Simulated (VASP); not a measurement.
# Cu12O in VASP: notebook

Cu12O is run at these levels: PBE; tasks: relaxation of the atoms.

Everything below comes from runs of VASP 6.6.1. Logs are shortened: lines on timing, memory, paths and dates and some standing lists are left out, and cuts for length are marked.

### 1 The cell of the first run

The cell holds a slab with vacuum, 13 atoms: a = 5.133 Å, b = 5.133 Å, c = 19.624 Å, α = 90.00°, β = 90.00°, γ = 120.00°.

### 2 Relaxation of the atoms, PBE

INCAR reads:

```
SYSTEM = Cu12O
ALGO = Normal
DIPOL = 0.5 0.5 0.322
EDIFF = 1E-7
EDIFFG = -0.025
ENCUT = 520
GGA = PE
IBRION = 2
IDIPOL = 3
ISIF = 2
ISMEAR = 0
KPAR = 4
LASPH = .TRUE.
LCHARG = .FALSE.
LDIPOL = .TRUE.
LREAL = .FALSE.
LWAVE = .FALSE.
NELM = 60
NSW = 36
PREC = Accurate
SIGMA = 0.1
```

KPOINTS reads:

```
k-points
0
G
  6 6 1
  0 0 0
```

POSCAR reads:

```
Cu12O
1.0
    5.1332392722      0.0000000000      0.0000000000
   -2.5666196361      4.4455156134      0.0000000000
    0.0000000000      0.0000000000     19.6236279128
Cu O
12 1
Selective dynamics
Direct
    0.3333333333      0.1666666667      0.2038359073  F F F
    0.3333333333      0.6666666667      0.2038359073  F F F
    0.8333333333      0.1666666667      0.2038359073  F F F
    0.8333333333      0.6666666667      0.2038359073  F F F
    0.1666666667      0.3333333333      0.3089002473  F F F
    0.1666666667      0.8333333333      0.3089002473  F F F
    0.6666666667      0.3333333333      0.3089002473  F F F
    0.6666666667      0.8333333333      0.3089002473  F F F
    0.0000000000      0.0000000000      0.4139717665  F F F
    0.0000000000      0.5000000000      0.4139717665  F F F
    0.5000000000      0.0000000000      0.4139717665  F F F
    0.5000000000      0.5000000000      0.4139717665  F F F
    0.0000000000      0.2500000000      0.4755029634  F F T
```

Potentials or basis: VASP PAW PBE potentials, release 64 (Cu, O).

Started as:

```console
$ cat potpaw_PBE.64/Cu/POTCAR potpaw_PBE.64/O/POTCAR > POTCAR
$ mpirun -np 4 vasp_std > vasp.out
```

OUTCAR:

```text
SYSTEM = Cu12O
   EDIFF = 1E-7
   EDIFFG = -0.025
   ENCUT = 520
   GGA = PE
   IBRION = 2
   ISIF = 2
   ISMEAR = 0
   LASPH = .TRUE.
   LREAL = .FALSE.
   NELM = 60
   NSW = 36
   PREC = Accurate

 ion  position               nearest neighbor table
   1  0.333  0.167  0.204-   5 2.54   6 2.54   7 2.54   4 2.57   2 2.57   2 2.57   4 2.57   3 2.57
                             3 2.57
   2  0.333  0.667  0.204-   6 2.54   5 2.54   8 2.54   3 2.57   1 2.57   1 2.57   3 2.57   4 2.57
                             4 2.57
   3  0.833  0.167  0.204-   7 2.54   8 2.54   5 2.54   4 2.57   2 2.57   4 2.57   2 2.57   1 2.57
                             1 2.57
   4  0.833  0.667  0.204-   8 2.54   7 2.54   6 2.54   3 2.57   1 2.57   3 2.57   1 2.57   2 2.57
                             2 2.57
   5  0.167  0.333  0.309-   1 2.54   2 2.54   3 2.54   9 2.54  12 2.54  10 2.54   8 2.57   6 2.57
                             6 2.57   8 2.57   7 2.57   7 2.57
   6  0.167  0.833  0.309-   2 2.54   1 2.54   4 2.54  10 2.54  11 2.54   9 2.54   7 2.57   5 2.57
                             5 2.57   7 2.57   8 2.57   8 2.57
   7  0.667  0.333  0.309-   3 2.54   4 2.54   1 2.54  11 2.54  10 2.54  12 2.54   8 2.57   6 2.57
                             8 2.57   6 2.57   5 2.57   5 2.57
   8  0.667  0.833  0.309-   4 2.54   3 2.54   2 2.54  12 2.54   9 2.54  11 2.54   7 2.57   5 2.57
                             7 2.57   5 2.57   6 2.57   6 2.57
   9  0.000  0.000  0.414-  13 1.76   5 2.54   8 2.54   6 2.54  12 2.57  10 2.57  10 2.57  12 2.57
                            11 2.57  11 2.57
  10  0.000  0.500  0.414-  13 1.76   6 2.54   7 2.54   5 2.54  11 2.57   9 2.57   9 2.57  11 2.57
                            12 2.57  12 2.57
  11  0.500  0.000  0.414-   7 2.54   6 2.54   8 2.54  10 2.57  12 2.57  12 2.57  10 2.57   9 2.57
                             9 2.57
  12  0.500  0.500  0.414-   8 2.54   5 2.54   7 2.54   9 2.57  11 2.57  11 2.57   9 2.57  10 2.57
                            10 2.57
  13  0.000  0.250  0.476-   9 1.76  10 1.76

  LATTYP: Found a hexagonal cell.
 ALAT       =     5.1332392722
 C/A-ratio  =     3.8228547068

  Lattice vectors:

 A1 = (   5.1332392722,   0.0000000000,   0.0000000000)
 A2 = (  -2.5666196361,   4.4455156134,   0.0000000000)
 A3 = (   0.0000000000,   0.0000000000,  19.6236279128)

Analysis of symmetry for initial positions (statically):
=====================================================================
 Subroutine PRICEL returns:
 Original cell was already a primitive cell.

 Routine SETGRP: Setting up the symmetry group for a
 hexagonal supercell.

 Subroutine GETGRP returns: Found  2 space group operations
 (whereof  1 operations were pure point group operations)
 out of a pool of 24 trial point group operations.

The static configuration has the point symmetry C_1 .
 The point group associated with its full space group is C_1h.

Analysis of symmetry for dynamics (positions and initial velocities):
=====================================================================
 Subroutine PRICEL returns:
 Original cell was already a primitive cell.

 Routine SETGRP: Setting up the symmetry group for a
 hexagonal supercell.

 Subroutine GETGRP returns: Found  2 space group operations
 (whereof  1 operations were pure point group operations)
 out of a pool of 24 trial point group operations.

The dynamic configuration has the point symmetry C_1 .
 The point group associated with its full space group is C_1h.

Analysis of constrained symmetry for selective dynamics:
=====================================================================
 Subroutine PRICEL returns:
 Original cell was already a primitive cell.

 Routine SETGRP: Setting up the symmetry group for a
 hexagonal supercell.

 Subroutine GETGRP returns: Found  2 space group operations
 (whereof  1 operations were pure point group operations)
 out of a pool of 24 trial point group operations.

The constrained configuration has the point symmetry C_1 .
 The point group associated with its full space group is C_1h.

 Subroutine INISYM returns: Found  2 space group operations
 (whereof  1 operations are pure point group operations),
 and found     1 'primitive' translations

----------------------------------------------------------------------------------------

                                     Primitive cell

[... 63 lines left out ...]
 ===========================================

 Found     13 irreducible k-points:

 Following reciprocal coordinates:
            Coordinates               Weight
  0.000000  0.000000  0.000000      1.000000
  0.166667 -0.000000  0.000000      2.000000
  0.000000  0.166667  0.000000      4.000000
  0.333333  0.000000  0.000000      2.000000
  0.000000  0.333333  0.000000      4.000000
  0.500000 -0.000000  0.000000      1.000000
  0.000000  0.500000  0.000000      2.000000
  0.166667  0.166667  0.000000      4.000000
 -0.166667  0.333333  0.000000      2.000000
  0.333333  0.166667  0.000000      4.000000
 -0.166667  0.500000  0.000000      4.000000
  0.500000  0.333333  0.000000      4.000000
  0.333333  0.333333  0.000000      2.000000
   k-points           NKPTS =     13   k-points in BZ     NKDIM =     13   number of bands    NBANDS=     82
   number of dos      NEDOS =    301   number of ions     NIONS =     13
   total plane-waves  NPLWV = 240000
   dimension x,y,z NGX =    40 NGY =   40 NGZ =  150
   dimension x,y,z NGXF=    80 NGYF=   80 NGZF=  300
   ions per type =              12   1
   NGX,Y,Z   is equivalent  to a cutoff of  12.95, 12.95, 12.71 a.u.
   NGXF,Y,Z  is equivalent  to a cutoff of  25.91, 25.91, 25.42 a.u.
 SYSTEM =  Cu12O
   PREC   = accura    normal or accurate (medium, high low for compatibility)
   ISTART =      0    job   : 0-new  1-cont  2-samecut
   ICHARG =      2    charge: 1-file 2-atom 10-const
   ISPIN  =      1    spin polarized calculation?
   LNONCOLLINEAR =      F non collinear calculations
   LSORBIT =      F    spin-orbit coupling
   LASPH  =      T    aspherical Exc in radial PAW
   ENCUT  =  520.0 eV  38.22 Ry    6.18 a.u.   9.54  9.54 36.49*2*pi/ulx,y,z
   NELM   =     60;   NELMIN=  2; NELMDL= -5     # of ELM steps
   EDIFF  = 0.1E-06   stopping-criterion for ELM
   LREAL  =      F    real-space projection
   EDIFFG = -.3E-01   stopping-criterion for IOM
   NSW    =     36    number of steps for IOM
   IBRION =      2    ionic relax: 0-MD 1-quasi-New 2-CG
   NFREE  =      1    steps in history (QN), initial steepest desc. (CG)
   ISIF   =      2    stress and relaxation
   ISYM   =      2    0-nonsym 1-usesym 2-fastsym
   POTIM  = 0.5000    time-step for ionic-motion
   TEBEG  =    0.0;   TEEND  =   0.0 temperature during run
   PSTRESS=    0.0 pullay stress
   NELECT =     138.0000    total number of electrons
   NUPDOWN=      -1.0000    fix difference up-down
   EMIN   =  10.00;   EMAX   =-10.00  energy-range for DOS
   EFERMI =   0.00;   METHOD = LEGACY
   ISMEAR =     0;   SIGMA  =   0.10  broadening in eV -4-tet -1-fermi 0-gaus
   EFERMI_NEDOS =   21; number of points for ismear=-14 and -15
   IALGO  =     38    algorithm
   IMIX   =      4    mixing-type and parameters
     AMIX     =   0.40;   BMIX     =  1.00
     AMIX_MAG =   1.60;   BMIX_MAG =  1.00
  volume/ion in A,a.u.               =      34.45       232.46
  Fermi-wavevector in a.u.,A,eV,Ry     =   1.105784  2.089628 16.636629  1.222758
  Thomas-Fermi vector in A             =   2.242276
   LORBIT       =      0    0 simple, 1 ext, 2 COOP (PROOUT), +10 PAW based schemes
   GGA     = PE    functional components
   LHFCALC =     F    Hartree Fock is set to
   AEXX    =    0.0000 exact exchange contribution
   IVDW    =     0    specifies the selected vdW correction
   LEPSILON=     F    determine dielectric tensor
   LRPA    =     F    only Hartree local field effects (RPA)
 conjugate gradient relaxation of ions
 non-spin polarized calculation
 Gauss-broadening in eV      SIGMA  =   0.10
  energy-cutoff  :      520.00
  volume of cell :      447.81
 maximum number of plane-waves:     12133
 NGX is ok and might be reduce to    40

 dipolmoment           0.000000      0.000000     -0.240914 electrons x Angstroem

--------------------------------------- Ionic step        1  -------------------------------------------

 number of electron     138.0000021 magnetization

 Free energy of the ion-electron system (eV)
  ---------------------------------------------------
  ext. energy  EPLUGINS =         0.00000000
  ---------------------------------------------------
  free energy    TOTEN  =       -46.91240219 eV

  energy without entropy =      -46.87676682  energy(sigma->0) =      -46.89458451

------------------------ aborting loop because EDIFF is reached ----------------------------------------

  FORCE on cell =-STRESS in cart. coord.  units (eV):
  Direction    XX          YY          ZZ          XY          YZ          ZX
  --------------------------------------------------------------------------------------
  -------------------------------------------------------------------------------------
  Total       -1.8126733      1.1323518      3.3104980     -2.5504666     -0.0309263     -0.0535663
  in kB       -6.4854062      4.0513429     11.8443426     -9.1250924     -0.1106484     -0.1916503
  external PRESSURE =       3.1367598 kB  Pullay stress =       0.0000000 kB
[... 81 lines left out ...]
--------------------------------------- Ionic step        3  -------------------------------------------

 number of electron     138.0000024 magnetization

 dipolmoment           0.000000      0.000000      0.159923 electrons x Angstroem

 Free energy of the ion-electron system (eV)
  ---------------------------------------------------
  ext. energy  EPLUGINS =         0.00000000
  ---------------------------------------------------
  free energy    TOTEN  =       -46.98741143 eV

  energy without entropy =      -46.94837516  energy(sigma->0) =      -46.96789329

 E-fermi :  -1.0846     XC(G=0):  -5.0765

 val. band max:       -1.1008710775   @ k =   0.5000  -0.0000   0.0000
 cond. band min:      -1.0829161518   @ k =   0.0000   0.0000   0.0000
 fundamental gap:      0.0179549257
 Fermi energy:        -1.0846308408

 k-point     1 :       0.0000    0.0000    0.0000
  band No.  band energies     occupation
      1     -18.9211      2.00000
      2      -9.6834      2.00000
      3      -7.6413      2.00000
      4      -6.2936      2.00000
      5      -6.0877      2.00000
      6      -6.0627      2.00000
[... 1081 lines left out ...]
     80       4.4097      0.00000
     81       5.0681      0.00000
 [bands above 81 left out]

------------------------ aborting loop because EDIFF is reached ----------------------------------------

 vacuum level on the upper side and lower side of the slab       (xc-potential included)         0.613        -0.621

  FORCE on cell =-STRESS in cart. coord.  units (eV):
  Direction    XX          YY          ZZ          XY          YZ          ZX
  --------------------------------------------------------------------------------------
  -------------------------------------------------------------------------------------
  Total       -2.5944314     -0.6482439      1.1844727     -1.6854477     -0.0255448     -0.0442455
  in kB       -9.2823902     -2.3192956      4.2378217     -6.0302168     -0.0913946     -0.1583020
  external PRESSURE =      -2.4546214 kB  Pullay stress =       0.0000000 kB
[... 28 lines left out ...]
  FREE ENERGIE OF THE ION-ELECTRON SYSTEM (eV)
  ---------------------------------------------------
  free  energy   TOTEN  =       -46.9874114300 eV

  energy  without entropy=      -46.9483751554  energy(sigma->0) =      -46.96789329

 reached required accuracy - stopping structural energy minimisation

 vacuum level on the upper side and lower side of the slab         4.969         3.701
```

Run time: 11 min. Hardware: 4 MPI ranks of AMD EPYC 9R45 (Zen 5), shared host; peak memory 0.77 GiB.

What came out:

```
Free energy               : -46.9874 eV
Energy gained by relaxing : 5.8 meV/atom
Ionic steps               : 3
Band gap on the k mesh    : zero (bands 69 and 70 overlap by 0.28 eV)
```

The path:
| step | energy change (eV) | largest force on free atoms (eV/Å) | pressure (GPa) |
| --- | --- | --- | --- |
| 1 | 0.0000 | 1.6777 | 0.31 |
| 2 | -0.0738 | 0.1984 | -0.18 |
| 3 | -0.0750 | 0.0015 | -0.25 |

Final structure:
```
Cu O
1.0
     5.13324    0.00000    0.00000
    -2.56662    4.44552    0.00000
     0.00000    0.00000   19.62363
Cu O
12 1
Direct
  0.33333 0.16667 0.20384
  0.33333 0.66667 0.20384
  0.83333 0.16667 0.20384
  0.83333 0.66667 0.20384
  0.16667 0.33333 0.30890
  0.16667 0.83333 0.30890
  0.66667 0.33333 0.30890
  0.66667 0.83333 0.30890
  0.00000 0.00000 0.41397
  0.00000 0.50000 0.41397
  0.50000 0.00000 0.41397
  0.50000 0.50000 0.41397
  0.00000 0.25000 0.48026
```

Levels at points of the mesh, in eV from the Fermi level:
```csv
k point,band 65,band 66,band 67,band 68,band 69,band 70,band 71,band 72,band 73,band 74
"(0.00, 0.00, 0.00)",-1.36,-1.05,-0.74,0.00,0.20,0.27,0.64,1.10,1.32,1.37
"(0.50, 0.00, 0.00)",-1.53,-0.99,-0.80,-0.67,-0.02,0.08,0.78,0.91,1.46,2.05
"(0.00, 0.50, 0.00)",-1.54,-1.10,-0.95,-0.41,0.02,0.05,0.78,1.08,1.49,1.97
```

(Part 1 of 2 ends here.)

The gap in the log of VASP goes by the Fermi energy; the results here count the filled bands.